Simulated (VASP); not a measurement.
PbS:

```
CELL_PARAMETERS angstrom
3.65366 0.00000 0.00000
0.00000 3.65366 0.00000
0.00000 0.00000 3.65366
ATOMIC_POSITIONS crystal
Pb 0.00000 0.00000 0.00000
S 0.50000 0.50000 0.50000
```

```yaml
Program: VASP 6.6.1
Task: relaxation of cell and atoms
Functional: RPBE
Dispersion: D4
Potentials_or_basis: VASP PAW PBE potentials, release 64 (Pb_d, S)
Cutoff: 600 eV
k_mesh: 7 × 7 × 7
Occupations: fermi-dirac, width 0.05 eV
Spin: no spin polarisation
```

At the start: pressure -2.2 GPa; volume 24.39 Å³/atom.

**Question.** Where does the relaxation end?

**Answer.** Over 3 steps the energy falls by 7.3 meV/atom and the volume is 23.36 Å³/atom (-4.2 %); space group Pm-3m (No. 221, to 0.05 Å).

Step by step:
```tsv
step	energy change (eV)	largest force (eV/Å)	pressure (GPa)	volume (Å³)
1	0.0000	0.0000	-2.22	48.77
2	-0.0144	0.0000	0.34	46.42
3	-0.0147	0.0000	0.00	46.71
```

Final structure:
```xyz
2
Lattice="3.6014 0.0000 0.0000 0.0000 3.6014 0.0000 0.0000 0.0000 3.6014" Properties=species:S:1:pos:R:3 pbc="T T T"
Pb    0.0000    0.0000    0.0000
S     1.8007    1.8007    1.8007
```

Caveat: the PAW data sets were made with another functional, which shifts forces and pressure a little; pairwise dispersion overbinds metals, which lowers pressure and volume.

The RPBE+D4 cell relaxation behind this (2 atoms in its input) took 17 s of wall time on one MPI rank of Intel Xeon 6975P-C (Granite Rapids). The command was `mpirun -np 1 vasp_std > vasp.out`. The host was shared, so the time is rough.
